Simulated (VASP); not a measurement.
# Eu (Fm-3m) in VASP: notebook

Eu is run at these levels: PBE; tasks: single point.

Everything below comes from runs of VASP 6.6.1. Logs are shortened: lines on timing, memory, paths and dates and some standing lists are left out, and cuts for length are marked.

## 1. The cell of the first run

The structure is cubic, space group Fm-3m (No. 225). Conventional cell: a = 5.520 Å, b = 5.520 Å, c = 5.520 Å, α = 90.00°, β = 90.00°, γ = 90.00°. Within 5.1 Å of Eu (site symmetry m-3m) lie 12 Eu at 3.90 Å.

## 2. Single point, PBE, collinear spin, ferromagnetic start (volume scaled by 1.02)

Input file INCAR:

```
PREC = Accurate
ENCUT = 520
EDIFF = 1E-7
ISMEAR = -1
SIGMA = 0.03
LREAL = F
LASPH = T
NELM = 150
ALGO = Normal
ISIF = 2
LWAVE = F
LCHARG = F
ISPIN = 2
MAGMOM = 7
LORBIT = 11
LMAXMIX = 6
GGA = PE
NBANDS = 18
```

Input file KPOINTS:

```
Automatic mesh
0
Gamma
  12 12 12
```

Input file POSCAR:

```
Eu
1.0
    0.0000000000      2.7599788724      2.7599788724
    2.7599788724      0.0000000000      2.7599788724
    2.7599788724      2.7599788724      0.0000000000
Eu
1
Direct
    0.0000000000      0.0000000000      0.0000000000
```

Potentials or basis: VASP PAW PBE potentials, release 64 (Eu).

The run is started by

```bash
$ cat potpaw_PBE.64/Eu/POTCAR > POTCAR
$ mpirun -np 1 vasp_std > vasp.out
```

OUTCAR:

```text
PREC = Accurate
   ENCUT = 520
   EDIFF = 1E-7
   ISMEAR = -1
   LREAL = F
   LASPH = T
   NELM = 150
   ISIF = 2
   ISPIN = 2
   LORBIT = 11
   GGA = PE

 ion  position               nearest neighbor table
   1  0.000  0.000  0.000-

  LATTYP: Found a face centered cubic cell.
 ALAT       =     5.5199577448

  Lattice vectors:

 A1 = (   0.0000000000,   2.7599788724,   2.7599788724)
 A2 = (   2.7599788724,   0.0000000000,   2.7599788724)
 A3 = (   2.7599788724,   2.7599788724,   0.0000000000)

Analysis of symmetry for initial positions (statically):
=====================================================================
 Subroutine PRICEL returns:
 Original cell was already a primitive cell.

 Routine SETGRP: Setting up the symmetry group for a
 face centered cubic supercell.

 Subroutine GETGRP returns: Found 48 space group operations
 (whereof 48 operations were pure point group operations)
 out of a pool of 48 trial point group operations.

The static configuration has the point symmetry O_h .

Analysis of symmetry for dynamics (positions and initial velocities):
=====================================================================
 Subroutine PRICEL returns:
 Original cell was already a primitive cell.

 Routine SETGRP: Setting up the symmetry group for a
 face centered cubic supercell.

 Subroutine GETGRP returns: Found 48 space group operations
 (whereof 48 operations were pure point group operations)
 out of a pool of 48 trial point group operations.

The dynamic configuration has the point symmetry O_h .

Analysis of structural, dynamic, and magnetic symmetry:
=====================================================================
 Subroutine PRICEL returns:
 Original cell was already a primitive cell.

 Routine SETGRP: Setting up the symmetry group for a
 face centered cubic supercell.

 Subroutine GETGRP returns: Found 48 space group operations
 (whereof 48 operations were pure point group operations)
 out of a pool of 48 trial point group operations.

The overall configuration has the point symmetry O_h .

 Subroutine INISYM returns: Found 48 space group operations
 (whereof 48 operations are pure point group operations),
 and found     1 'primitive' translations

----------------------------------------------------------------------------------------

                                     Primitive cell

  volume of cell :      42.0482

  direct lattice vectors                    reciprocal lattice vectors
     0.000000000  2.759978872  2.759978872    -0.181160807  0.181160807  0.181160807
     2.759978872  0.000000000  2.759978872     0.181160807 -0.181160807  0.181160807
     2.759978872  2.759978872  0.000000000     0.181160807  0.181160807 -0.181160807

  length of vectors
     3.903199553  3.903199553  3.903199553     0.313779722  0.313779722  0.313779722

  position of ions in fractional coordinates (direct lattice)
     0.000000000  0.000000000  0.000000000

  ion indices of the primitive-cell ions
   primitive index   ion index
                 1           1

----------------------------------------------------------------------------------------

 KPOINTS: Automatic mesh

Automatic generation of k-mesh.
 Grid dimensions read from file:
 generate k-points for:   12   12   12

 Generating k-lattice:

  Cartesian coordinates                     Fractional coordinates (reciprocal lattice)
    -0.015096734  0.015096734  0.015096734     0.083333333  0.000000000  0.000000000
     0.015096734 -0.015096734  0.015096734     0.000000000  0.083333333  0.000000000
     0.015096734  0.015096734 -0.015096734     0.000000000  0.000000000  0.083333333

  Length of vectors
     0.026148310  0.026148310  0.026148310

  Shift w.r.t. Gamma in fractional coordinates (k-lattice)
     0.000000000  0.000000000  0.000000000

 Subroutine IBZKPT returns following result:
 ===========================================

 Found     72 irreducible k-points:

 Following reciprocal coordinates:
            Coordinates               Weight
  0.000000  0.000000  0.000000      1.000000
  0.083333  0.000000  0.000000      8.000000
  0.166667  0.000000  0.000000      8.000000
  0.250000  0.000000  0.000000      8.000000
  0.333333  0.000000  0.000000      8.000000
  0.416667  0.000000  0.000000      8.000000
[... 16 lines left out ...]
  0.500000  0.166667  0.000000     24.000000
 -0.416667  0.166667  0.000000     24.000000
 [... further k-points ...]
   k-points           NKPTS =     72   k-points in BZ     NKDIM =     72   number of bands    NBANDS=     18
   number of dos      NEDOS =    301   number of ions     NIONS =      1
   total plane-waves  NPLWV =  27000
   dimension x,y,z NGX =    30 NGY =   30 NGZ =   30
   dimension x,y,z NGXF=    60 NGYF=   60 NGZF=   60
   ions per type =               1
   NGX,Y,Z   is equivalent  to a cutoff of  12.78, 12.78, 12.78 a.u.
   NGXF,Y,Z  is equivalent  to a cutoff of  25.56, 25.56, 25.56 a.u.
 SYSTEM =  unknown system
   PREC   = accura    normal or accurate (medium, high low for compatibility)
   ISTART =      0    job   : 0-new  1-cont  2-samecut
   ICHARG =      2    charge: 1-file 2-atom 10-const
   ISPIN  =      2    spin polarized calculation?
   LNONCOLLINEAR =      F non collinear calculations
   LSORBIT =      F    spin-orbit coupling
   LASPH  =      T    aspherical Exc in radial PAW
   ENCUT  =  520.0 eV  38.22 Ry    6.18 a.u.   7.26  7.26  7.26*2*pi/ulx,y,z
   NELM   =    150;   NELMIN=  2; NELMDL= -5     # of ELM steps
   EDIFF  = 0.1E-06   stopping-criterion for ELM
   LREAL  =      F    real-space projection
   EDIFFG = 0.1E-05   stopping-criterion for IOM
   NSW    =      0    number of steps for IOM
   IBRION =     -1    ionic relax: 0-MD 1-quasi-New 2-CG
   NFREE  =      0    steps in history (QN), initial steepest desc. (CG)
   ISIF   =      2    stress and relaxation
   ISYM   =      2    0-nonsym 1-usesym 2-fastsym
   POTIM  = 0.5000    time-step for ionic-motion
   TEBEG  =    0.0;   TEEND  =   0.0 temperature during run
   PSTRESS=    0.0 pullay stress
   NELECT =      17.0000    total number of electrons
   NUPDOWN=      -1.0000    fix difference up-down
   EMIN   =  10.00;   EMAX   =-10.00  energy-range for DOS
   EFERMI =   0.00;   METHOD = LEGACY
   ISMEAR =    -1;   SIGMA  =   0.03  broadening in eV -4-tet -1-fermi 0-gaus
   EFERMI_NEDOS =   21; number of points for ismear=-14 and -15
   IALGO  =     38    algorithm
   IMIX   =      4    mixing-type and parameters
     AMIX     =   0.40;   BMIX     =  1.00
     AMIX_MAG =   1.60;   BMIX_MAG =  1.00
  volume/ion in A,a.u.               =      42.05       283.76
  Fermi-wavevector in a.u.,A,eV,Ry     =   1.210530  2.287569 19.937728  1.465382
  Thomas-Fermi vector in A             =   2.346073
   LORBIT       =     11    0 simple, 1 ext, 2 COOP (PROOUT), +10 PAW based schemes
   GGA     = PE    functional components
   LHFCALC =     F    Hartree Fock is set to
   AEXX    =    0.0000 exact exchange contribution
   IVDW    =     0    specifies the selected vdW correction
   LEPSILON=     F    determine dielectric tensor
   LRPA    =     F    only Hartree local field effects (RPA)
 spin polarized calculation
  energy-cutoff  :      520.00
  volume of cell :       42.05
 maximum number of plane-waves:      1158
 NGX is ok and might be reduce to    30
   NGX = 15   NGY = 15   NGZ = 15

 number of electron      16.9999997 magnetization       7.5529600

 Free energy of the ion-electron system (eV)
  ---------------------------------------------------
  ext. energy  EPLUGINS =         0.00000000
  ---------------------------------------------------
  free energy    TOTEN  =       -11.46359381 eV

  energy without entropy =      -11.45920157  energy(sigma->0) =      -11.46139769

 E-fermi :   2.0606     XC(G=0):  -8.8085

 val. band max:        2.0598946622   @ k =  -0.4167   0.4167   0.1667
 cond. band min:       2.0633641379   @ k =   0.3333   0.3333   0.0000
 fundamental gap:      0.0034694756
 Fermi energy:         2.0605751685

 spin component 1

 k-point     1 :       0.0000    0.0000    0.0000
  band No.  band energies     occupation
      1     -39.5379      1.00000
      2     -18.0980      1.00000
      3     -18.0980      1.00000
      4     -18.0980      1.00000
      5      -2.3806      1.00000
      6       1.4966      1.00000
[... 10 lines left out ...]
     17       5.7587      0.00000
     18      10.2639      0.00000

 k-point     2 :       0.0833    0.0000    0.0000
  band No.  band energies     occupation
      1     -39.5358      1.00000
      2     -18.1295      1.00000
      3     -18.1021      1.00000
      4     -18.1021      1.00000
      5      -2.2284      1.00000
      6       1.4951      1.00000
[... 10 lines left out ...]
     17       5.6792      0.00000
     18      10.5980      0.00000
[... 442 lines left out ...]
 k-point    24 :      -0.4167    0.1667    0.0000
  band No.  band energies     occupation
      1     -39.5024      1.00000
      2     -18.5025      1.00000
      3     -18.2396      1.00000
      4     -18.1743      1.00000
      5       0.6781      1.00000
      6       1.4954      1.00000
[... 10 lines left out ...]
     17       7.5149      0.00000
     18       8.5869      0.00000

 [... further k-points ...]

 spin component 2

 k-point     1 :       0.0000    0.0000    0.0000
  band No.  band energies     occupation
      1     -36.3749      1.00000
      2     -15.7167      1.00000
      3     -15.7167      1.00000
      4     -15.7167      1.00000
      5      -1.3587      1.00000
      6       5.0128      0.00000
[... 10 lines left out ...]
     17       6.9950      0.00000
     18      11.9728      0.00000

 k-point     2 :       0.0833    0.0000    0.0000
  band No.  band energies     occupation
      1     -36.3721      1.00000
      2     -15.7560      1.00000
      3     -15.7216      1.00000
      4     -15.7216      1.00000
      5      -1.1995      1.00000
      6       4.7499      0.00000
[... 10 lines left out ...]
     17       6.9984      0.00000
     18      12.2629      0.00000
[... 442 lines left out ...]
 k-point    24 :      -0.4167    0.1667    0.0000
  band No.  band energies     occupation
      1     -36.3292      1.00000
      2     -16.2147      1.00000
      3     -15.8897      1.00000
      4     -15.8088      1.00000
      5       1.8232      0.99963
      6       3.1718      0.00000
[... 10 lines left out ...]
     17       8.9364      0.00000
     18       9.9854      0.00000

 [... further k-points ...]

------------------------ aborting loop because EDIFF is reached ----------------------------------------

  FORCE on cell =-STRESS in cart. coord.  units (eV):
  Direction    XX          YY          ZZ          XY          YZ          ZX
  --------------------------------------------------------------------------------------
  -------------------------------------------------------------------------------------
  Total       -0.1318210     -0.1318210     -0.1318210      0.0000000      0.0000000     -0.0000000
  in kB       -5.0228252     -5.0228252     -5.0228252      0.0000000      0.0000000     -0.0000000
  external PRESSURE =      -5.0228252 kB  Pullay stress =       0.0000000 kB

 VOLUME and BASIS-vectors are now :
 -----------------------------------------------------------------------------
  energy-cutoff  :      520.00
  volume of cell :       42.05
      direct lattice vectors                 reciprocal lattice vectors
     0.000000000  2.759978872  2.759978872    -0.181160807  0.181160807  0.181160807
     2.759978872  0.000000000  2.759978872     0.181160807 -0.181160807  0.181160807
     2.759978872  2.759978872  0.000000000     0.181160807  0.181160807 -0.181160807

 POSITION                                       TOTAL-FORCE (eV/Angst)
 -----------------------------------------------------------------------------------
      0.00000      0.00000      0.00000         0.000000      0.000000     -0.000000
 -----------------------------------------------------------------------------------
    total drift:                               -0.000000     -0.000000      0.000000

  FREE ENERGIE OF THE ION-ELECTRON SYSTEM (eV)
  ---------------------------------------------------
  free  energy   TOTEN  =       -11.4635938104 eV

  energy  without entropy=      -11.4592015731  energy(sigma->0) =      -11.46139769

 total charge

# of ion       s       p       d       f       tot
--------------------------------------------------
    1        2.083   5.707   0.316   6.633  14.739

 magnetization (x)

# of ion       s       p       d       f       tot
--------------------------------------------------
    1        0.001  -0.086   0.196   6.631   6.741
```

It took 2.8 min on 1 thread of Intel Xeon Platinum 8259CL at 2.50GHz (Skylake/Cascade Lake), shared host; peak memory 0.26 GiB.

Results:

| Property | Result |
| --- | --- |
| Free energy | -11.4636 eV |
| Pressure | -0.5 GPa |
| Net moment | 7.55 μB per cell |
| Site moments | Eu +6.74 μB |
| Valence electrons inside the program's atomic spheres | Eu 14.74 |

Levels at points of the mesh, in eV from the Fermi level:
Spin up:
| k point | band 10 | band 11 | band 12 | band 13 | band 14 | band 15 |
| --- | --- | --- | --- | --- | --- | --- |
| (0.00, 0.00, 0.00) | -0.34 | -0.34 | -0.34 | 1.77 | 1.77 | 1.77 |
| (0.50, 0.00, 0.00) | -0.33 | -0.33 | -0.33 | 0.59 | 1.62 | 1.62 |
| (0.50, 0.50, 0.00) | -0.44 | -0.35 | -0.35 | -0.33 | 1.84 | 5.13 |
Spin down:
| k point | band 3 | band 4 | band 5 | band 6 | band 7 | band 8 |
| --- | --- | --- | --- | --- | --- | --- |
| (0.00, 0.00, 0.00) | -17.78 | -17.78 | -3.42 | 2.95 | 2.95 | 2.95 |
| (0.50, 0.00, 0.00) | -17.85 | -17.85 | -0.78 | 1.55 | 2.72 | 2.72 |
| (0.50, 0.50, 0.00) | -17.97 | -17.97 | -0.63 | 0.45 | 2.84 | 4.18 |

Caveat: spin-orbit coupling is left out, which moves the levels of the heavy elements. The state reached can hang on the start; a lower one may exist.

## 3. Single point, PBE, collinear spin, ferromagnetic start (volume scaled by 1.04)

Input file INCAR:

```
PREC = Accurate
ENCUT = 520
EDIFF = 1E-6
ISMEAR = -1
SIGMA = 0.03
LREAL = False
LASPH = True
NELM = 150
ALGO = Normal
ISIF = 2
LWAVE = False
LCHARG = False
ISPIN = 2
MAGMOM = 7
LORBIT = 11
LMAXMIX = 6
GGA = PE
NBANDS = 18
```

Input file KPOINTS:

```
regular mesh
0
Gamma
  12 12 12
```

Input file POSCAR:

```
Eu
1.0
    0.0000000000      2.7779013153      2.7779013153
    2.7779013153      0.0000000000      2.7779013153
    2.7779013153      2.7779013153      0.0000000000
Eu
1
Direct
    0.0000000000      0.0000000000      0.0000000000
```

Potentials or basis: VASP PAW PBE potentials, release 64 (Eu).

The run is started by

```bash
$ cat potpaw_PBE.64/Eu/POTCAR > POTCAR
$ mpirun -np 1 vasp_std > vasp.out
```

Wall time 2.4 min (1 thread of Intel Xeon Platinum 8259CL at 2.50GHz (Skylake/Cascade Lake), shared host); peak memory 0.26 GiB.

The run converged. Its results:

| Quantity | Value |
| --- | --- |
| Free energy | -11.4608 eV |
| Pressure | -0.7 GPa |
| Net moment | 7.55 μB per cell |
| Site moments | Eu +6.74 μB |
| Valence electrons inside the program's atomic spheres | Eu 14.74 |

Levels at points of the mesh, in eV from the Fermi level:
Spin up:
| k point | band 10 | band 11 | band 12 | band 13 | band 14 | band 15 |
| --- | --- | --- | --- | --- | --- | --- |
| (0.00, 0.00, 0.00) | -0.34 | -0.34 | -0.34 | 1.76 | 1.76 | 1.76 |
| (0.50, 0.00, 0.00) | -0.34 | -0.34 | -0.33 | 0.54 | 1.61 | 1.61 |
| (0.50, 0.50, 0.00) | -0.44 | -0.35 | -0.35 | -0.33 | 1.77 | 5.05 |
Spin down:
```tsv
k point	band 3	band 4	band 5	band 6	band 7	band 8
(0.00, 0.00, 0.00)	-17.81	-17.81	-3.40	2.93	2.93	2.93
(0.50, 0.00, 0.00)	-17.87	-17.87	-0.77	1.49	2.70	2.70
(0.50, 0.50, 0.00)	-17.99	-17.99	-0.59	0.47	2.76	4.18
```

Caveat: spin-orbit coupling is left out, which moves the levels of the heavy elements. The state reached can hang on the start; a lower one may exist.
